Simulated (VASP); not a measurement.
# Si (Fd-3m) in VASP: single point with PBE

Aim: the single point of Si with PBE.

Everything below comes from runs of VASP 6.6.1. Logs are shortened: lines on timing, memory, paths and dates and some standing lists are left out, and cuts for length are marked.

## 1. The cell of the first run

Symmetry: Fd-3m, No. 227, cubic system. Conventional cell: a = 5.470 Å, b = 5.470 Å, c = 5.470 Å, α = 90.00°, β = 90.00°, γ = 90.00°. Si (site symmetry -43m) has 4 Si at 2.37 Å within 3.1 Å.

## 2. Single point, PBE

INCAR

```
ALGO = Normal
EDIFF = 1E-6
ENCUT = 500
GGA = PE
GGA_COMPAT = False
ISIF = 2
ISMEAR = 0
LASPH = True
LCHARG = True
LELF = True
LREAL = False
LVHAR = True
LWAVE = False
NBANDS = 16
NELM = 120
PREC = Accurate
SIGMA = 0.1
```

KPOINTS

```
k-points
0
Gamma
  6 4 6
```

POSCAR

```
Si
1.0
    3.8676348181      0.0000000000      0.0000000000
    0.0000000000      5.4696615993      0.0000000000
    0.0000000000      0.0000000000      3.8676348181
Si
4
Direct
    0.0000000000      0.0000000000      0.0000000000
    0.5000000000      0.2500000000      0.0000000000
    0.5000000000      0.5000000000      0.4999921000
    0.0000000000      0.7500000000      0.4999921000
```

Potentials or basis: VASP PAW PBE potentials, release 64 (Si).

Started as:

```
$ cat potpaw_PBE.64/Si/POTCAR > POTCAR
$ mpirun -np 1 vasp_std > vasp.out
```

OUTCAR:

```text
EDIFF = 1E-6
   ENCUT = 500
   GGA = PE
   ISIF = 2
   ISMEAR = 0
   LASPH = True
   LREAL = False
   NELM = 120
   PREC = Accurate

 ion  position               nearest neighbor table
   1  0.000  0.000  0.000-   4 2.37   2 2.37   2 2.37   4 2.37
   2  0.500  0.250  0.000-   3 2.37   1 2.37   1 2.37   3 2.37
   3  0.500  0.500  0.500-   2 2.37   4 2.37   4 2.37   2 2.37
   4  0.000  0.750  0.500-   1 2.37   3 2.37   3 2.37   1 2.37

  LATTYP: Found a simple tetragonal cell.
 ALAT       =     3.8676348181
 C/A-ratio  =     1.4142135586

  Lattice vectors:

 A1 = (  -3.8676348181,   0.0000000000,   0.0000000000)
 A2 = (   0.0000000000,   0.0000000000,   3.8676348181)
 A3 = (   0.0000000000,   5.4696615993,   0.0000000000)

Analysis of symmetry for initial positions (statically):
=====================================================================
 Subroutine PRICEL returns:
 Original cell was already a primitive cell.

 Routine SETGRP: Setting up the symmetry group for a
 simple tetragonal supercell.

 Subroutine GETGRP returns: Found 16 space group operations
 (whereof  6 operations were pure point group operations)
 out of a pool of 16 trial point group operations.

The static configuration has the point symmetry C_3h.
 The point group associated with its full space group is D_4h.

Analysis of symmetry for dynamics (positions and initial velocities):
=====================================================================
 Subroutine PRICEL returns:
 Original cell was already a primitive cell.

 Routine SETGRP: Setting up the symmetry group for a
 simple tetragonal supercell.

 Subroutine GETGRP returns: Found 16 space group operations
 (whereof  6 operations were pure point group operations)
 out of a pool of 16 trial point group operations.

The dynamic configuration has the point symmetry C_3h.
 The point group associated with its full space group is D_4h.

 Subroutine INISYM returns: Found 16 space group operations
 (whereof  6 operations are pure point group operations),
 and found     1 'primitive' translations

----------------------------------------------------------------------------------------

                                     Primitive cell

  volume of cell :      81.8185

  direct lattice vectors                    reciprocal lattice vectors
     3.867634818  0.000000000  0.000000000     0.258555951  0.000000000  0.000000000
     0.000000000  5.469661599  0.000000000     0.000000000  0.182826667  0.000000000
     0.000000000  0.000000000  3.867634818     0.000000000  0.000000000  0.258555951

  length of vectors
     3.867634818  5.469661599  3.867634818     0.258555951  0.182826667  0.258555951

  position of ions in fractional coordinates (direct lattice)
     0.000000000  0.000000000  0.000000000
     0.500000000  0.250000000  0.000000000
     0.500000000  0.500000000  0.499992100
     0.000000000  0.750000000  0.499992100

  ion indices of the primitive-cell ions
   primitive index   ion index
                 1           1
                 2           2
                 3           3
                 4           4

----------------------------------------------------------------------------------------

 KPOINTS: k-points

Automatic generation of k-mesh.
 Grid dimensions read from file:
 generate k-points for:    6    4    6

 Generating k-lattice:

  Cartesian coordinates                     Fractional coordinates (reciprocal lattice)
     0.043092659  0.000000000  0.000000000     0.166666667  0.000000000  0.000000000
     0.000000000  0.045706667  0.000000000     0.000000000  0.250000000  0.000000000
     0.000000000  0.000000000  0.043092659     0.000000000  0.000000000  0.166666667

  Length of vectors
     0.043092659  0.045706667  0.043092659

  Shift w.r.t. Gamma in fractional coordinates (k-lattice)
     0.000000000  0.000000000  0.000000000

 Subroutine IBZKPT returns following result:
 ===========================================

 Found     30 irreducible k-points:

 Following reciprocal coordinates:
            Coordinates               Weight
  0.000000  0.000000  0.000000      1.000000
  0.166667  0.000000  0.000000      4.000000
  0.333333  0.000000  0.000000      4.000000
  0.500000  0.000000  0.000000      2.000000
  0.000000  0.250000  0.000000      2.000000
  0.166667  0.250000  0.000000      8.000000
[... 16 lines left out ...]
  0.500000  0.000000  0.333333      4.000000
  0.333333  0.250000  0.333333      8.000000
 [... further k-points ...]
   k-points           NKPTS =     30   k-points in BZ     NKDIM =     30   number of bands    NBANDS=     16
   number of dos      NEDOS =    301   number of ions     NIONS =      4
   total plane-waves  NPLWV =  31360
   dimension x,y,z NGX =    28 NGY =   40 NGZ =   28
   dimension x,y,z NGXF=    56 NGYF=   80 NGZF=   56
   ions per type =               4
   NGX,Y,Z   is equivalent  to a cutoff of  12.04, 12.16, 12.04 a.u.
   NGXF,Y,Z  is equivalent  to a cutoff of  24.07, 24.32, 24.07 a.u.
 SYSTEM =  unknown system
   PREC   = accura    normal or accurate (medium, high low for compatibility)
   ISTART =      0    job   : 0-new  1-cont  2-samecut
   ICHARG =      2    charge: 1-file 2-atom 10-const
   ISPIN  =      1    spin polarized calculation?
   LNONCOLLINEAR =      F non collinear calculations
   LSORBIT =      F    spin-orbit coupling
   LASPH  =      T    aspherical Exc in radial PAW
   ENCUT  =  500.0 eV  36.75 Ry    6.06 a.u.   7.05  9.97  7.05*2*pi/ulx,y,z
   NELM   =    120;   NELMIN=  2; NELMDL= -5     # of ELM steps
   EDIFF  = 0.1E-05   stopping-criterion for ELM
   LREAL  =      F    real-space projection
   EDIFFG = 0.1E-04   stopping-criterion for IOM
   NSW    =      0    number of steps for IOM
   IBRION =     -1    ionic relax: 0-MD 1-quasi-New 2-CG
   NFREE  =      0    steps in history (QN), initial steepest desc. (CG)
   ISIF   =      2    stress and relaxation
   ISYM   =      2    0-nonsym 1-usesym 2-fastsym
   POTIM  = 0.5000    time-step for ionic-motion
   TEBEG  =    0.0;   TEEND  =   0.0 temperature during run
   PSTRESS=    0.0 pullay stress
   NELECT =      16.0000    total number of electrons
   NUPDOWN=      -1.0000    fix difference up-down
   EMIN   =  10.00;   EMAX   =-10.00  energy-range for DOS
   EFERMI =   0.00;   METHOD = LEGACY
   ISMEAR =     0;   SIGMA  =   0.10  broadening in eV -4-tet -1-fermi 0-gaus
   EFERMI_NEDOS =   21; number of points for ismear=-14 and -15
   IALGO  =     38    algorithm
   IMIX   =      4    mixing-type and parameters
     AMIX     =   0.40;   BMIX     =  1.00
     AMIX_MAG =   1.60;   BMIX_MAG =  1.00
  volume/ion in A,a.u.               =      20.45       138.03
  Fermi-wavevector in a.u.,A,eV,Ry     =   0.950235  1.795684 12.285334  0.902947
  Thomas-Fermi vector in A             =   2.078593
   LORBIT       =      0    0 simple, 1 ext, 2 COOP (PROOUT), +10 PAW based schemes
   GGA     = PE    functional components
   LHFCALC =     F    Hartree Fock is set to
   AEXX    =    0.0000 exact exchange contribution
   IVDW    =     0    specifies the selected vdW correction
   LEPSILON=     F    determine dielectric tensor
   LRPA    =     F    only Hartree local field effects (RPA)
 non-spin polarized calculation
 Gauss-broadening in eV      SIGMA  =   0.10
  energy-cutoff  :      500.00
  volume of cell :       81.82
 maximum number of plane-waves:      2112
   NGX = 15   NGY = 19   NGZ = 15

 number of electron      15.9999996 magnetization

 Free energy of the ion-electron system (eV)
  ---------------------------------------------------
  ext. energy  EPLUGINS =         0.00000000
  ---------------------------------------------------
  free energy    TOTEN  =       -21.68324435 eV

  energy without entropy =      -21.68324430  energy(sigma->0) =      -21.68324432

 E-fermi :   5.9415     XC(G=0):  -9.3240

 val. band max:        5.6136016962   @ k =   0.0000   0.0000   0.0000
 cond. band min:       6.2635803873   @ k =   0.0000   0.2500   0.0000
 fundamental gap:      0.6499786910
 Fermi energy:         5.9415075794

 k-point     1 :       0.0000    0.0000    0.0000
  band No.  band energies     occupation
      1      -6.1982      2.00000
      2      -2.1314      2.00000
      3      -2.1314      2.00000
      4       2.8204      2.00000
      5       2.8204      2.00000
      6       5.6132      2.00000
[... 8 lines left out ...]
     15      13.3212      0.00000
     16      13.3245      0.00000

 k-point     2 :       0.1667    0.0000    0.0000
  band No.  band energies     occupation
      1      -5.9607      2.00000
      2      -2.2756      2.00000
      3      -1.8722      2.00000
      4       1.8584      2.00000
      5       3.0094      2.00000
      6       4.0243      2.00000
[... 8 lines left out ...]
     15      12.4414      0.00000
     16      13.1658      0.00000

 k-point     3 :       0.3333    0.0000    0.0000
  band No.  band energies     occupation
      1      -5.2667      2.00000
      2      -3.0029      2.00000
      3      -1.0988      2.00000
      4       1.3047      2.00000
      5       1.9168      2.00000
      6       3.2571      2.00000
[... 8 lines left out ...]
     15      11.7348      0.00000
     16      12.0188      0.00000

 k-point     4 :       0.5000    0.0000    0.0000
  band No.  band energies     occupation
      1      -4.1950      2.00000
      2      -4.1950      2.00000
      3       0.1749      2.00000
      4       0.1749      2.00000
      5       1.9456      2.00000
      6       1.9456      2.00000
[... 8 lines left out ...]
     15      11.6520      0.00000
     16      11.6520      0.00000

 k-point     5 :       0.0000    0.2500    0.0000
  band No.  band energies     occupation
      1      -5.9303      2.00000
      2      -3.8481      2.00000
      3      -0.0980      2.00000
      4       3.0618      2.00000
      5       3.0618      2.00000
      6       4.2607      2.00000
[... 8 lines left out ...]
     15      12.0964      0.00000
     16      13.5494      0.00000

 k-point     6 :       0.1667    0.2500    0.0000
  band No.  band energies     occupation
      1      -5.6980      2.00000
      2      -3.6858      2.00000
      3      -0.3444      2.00000
      4       2.3263      2.00000
      5       2.7289      2.00000
      6       3.2406      2.00000
[... 8 lines left out ...]
     15      12.1959      0.00000
     16      12.3567      0.00000
[... 267 lines left out ...]
 k-point    21 :       0.5000    0.5000    0.1667
  band No.  band energies     occupation
      1      -3.6829      2.00000
      2      -3.6829      2.00000
      3      -1.1519      2.00000
      4      -1.1519      2.00000
      5       3.0564      2.00000
      6       3.0564      2.00000
[... 8 lines left out ...]
     15      13.6023      0.00000
     16      13.6025      0.00000

 k-point    22 :       0.3333    0.0000    0.3333
  band No.  band energies     occupation
      1      -4.3291      2.00000
      2      -2.0183      2.00000
      3      -2.0183      2.00000
      4       0.6237      2.00000
      5       2.0549      2.00000
      6       2.0549      2.00000
[... 8 lines left out ...]
     15      12.7836      0.00000
     16      12.7837      0.00000

 k-point    23 :       0.5000    0.0000    0.3333
  band No.  band energies     occupation
      1      -3.2440      2.00000
      2      -3.2440      2.00000
      3      -0.8389      2.00000
      4      -0.8389      2.00000
      5       2.5589      2.00000
      6       2.5589      2.00000
[... 8 lines left out ...]
     15      14.3129      0.00000
     16      14.3129      0.00000

 k-point    24 :       0.3333    0.2500    0.3333
  band No.  band energies     occupation
      1      -4.1147      2.00000
      2      -2.7375      2.00000
      3      -1.3468      2.00000
      4       0.2548      2.00000
      5       1.3289      2.00000
      6       2.4794      2.00000
[... 8 lines left out ...]
     15      12.6742      0.00000
     16      12.7909      0.00000

 [... further k-points ...]

------------------------ aborting loop because EDIFF is reached ----------------------------------------

  FORCE on cell =-STRESS in cart. coord.  units (eV):
  Direction    XX          YY          ZZ          XY          YZ          ZX
  --------------------------------------------------------------------------------------
  -------------------------------------------------------------------------------------
  Total        0.0301642     -0.0984502      0.0301642      0.0000000      0.0000000      0.0000000
  in kB        0.5906791     -1.9278604      0.5906791      0.0000000      0.0000000      0.0000000
  external PRESSURE =      -0.2488341 kB  Pullay stress =       0.0000000 kB

 VOLUME and BASIS-vectors are now :
 -----------------------------------------------------------------------------
  energy-cutoff  :      500.00
  volume of cell :       81.82
      direct lattice vectors                 reciprocal lattice vectors
     3.867634818  0.000000000  0.000000000     0.258555951  0.000000000  0.000000000
     0.000000000  5.469661599  0.000000000     0.000000000  0.182826667  0.000000000
     0.000000000  0.000000000  3.867634818     0.000000000  0.000000000  0.258555951

 POSITION                                       TOTAL-FORCE (eV/Angst)
 -----------------------------------------------------------------------------------
      0.00000      0.00000      0.00000         0.000000      0.000054     -0.001685
      1.93382      1.36742      0.00000         0.000000      0.000054     -0.001685
      1.93382      2.73483      1.93379        -0.000000     -0.000054      0.001685
      0.00000      4.10225      1.93379         0.000000     -0.000054      0.001685
 -----------------------------------------------------------------------------------
    total drift:                               -0.000000      0.000107      0.003289

  FREE ENERGIE OF THE ION-ELECTRON SYSTEM (eV)
  ---------------------------------------------------
  free  energy   TOTEN  =       -21.6832443459 eV

  energy  without entropy=      -21.6832442964  energy(sigma->0) =      -21.68324432
```

Wall time 28 s (1 thread of Intel Xeon (Emerald Rapids), shared host); peak memory 0.18 GiB.

What came out:

| Quantity | Value |
| --- | --- |
| Free energy | -21.6832 eV |
| Pressure | 0.0 GPa |
| Band gap on the k mesh | 0.65 eV |

Levels at points of the mesh, in eV from the valence-band top:
```csv
k point,band 4,band 5,band 6,band 7,band 8,band 9,band 10,band 11,band 12,band 13
"(0.00, 0.00, 0.00)",-2.79,-2.79,0.00,0.00,0.00,0.75,0.75,2.56,2.56,2.56
"(0.50, 0.00, 0.00)",-5.44,-3.67,-3.67,-1.30,-1.30,2.44,2.44,4.75,4.75,5.08
"(0.00, 0.50, 0.00)",-3.52,-1.85,-1.85,-1.85,-1.85,1.15,1.15,3.13,3.13,5.69
"(0.50, 0.50, 0.00)",-6.87,-1.18,-1.18,-1.18,-1.18,1.46,1.46,3.35,3.35,3.35
"(0.50, 0.00, 0.50)",-7.74,-2.79,-2.79,-2.79,-2.79,0.75,0.75,0.75,0.75,9.93
"(0.50, 0.50, 0.50)",-7.59,-3.76,-3.76,-3.76,-3.76,4.27,4.27,4.27,4.27,4.93
```

A k mesh can miss the band edges.
